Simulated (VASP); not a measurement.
Crystal: Se.

```
Se
1.0
     4.52038    0.00000    0.00000
    -2.26019    3.91476    0.00000
     0.00000    0.00000    5.04531
Se
3
Direct
  0.21893 0.00000 0.33333
  0.00000 0.21893 0.66667
  0.78107 0.78107 0.00000
```

Base run:

```yaml
Program: VASP 6.6.1
Functional: PBE
Potentials_or_basis: VASP PAW PBE potentials, release 64 (Se)
Cutoff: 500 eV
k_mesh: 8 × 8 × 6
Occupations: gaussian, width 1 eV
Spin: no spin polarisation
```

Its results: band gap on the k mesh 1.15 eV (least direct gap 1.24 eV); pressure 0.6 GPa; largest force 0.103 eV/Å.

Q: The run is repeated on the same cell with these changes: occupations from gaussian, width 1 eV to fermi-dirac, width 0.01 eV. What comes out?

A: Band gap on the k mesh 1.13 eV (least direct gap 1.22 eV); pressure 0.1 GPa; largest force 0.023 eV/Å.

Caveats: so wide a smearing shifts energies and pressures (at least some runs).

A k mesh can miss the band edges.

Of two timed runs behind this (PBE single point; inputs of 3 atoms), the shorter took 53 s of wall time and the longer 61 s, on one MPI rank of Intel Xeon 8481C. Launch command: `mpirun -np 1 vasp_std > vasp.out`. The hosts were shared with other jobs, which can slow a run.
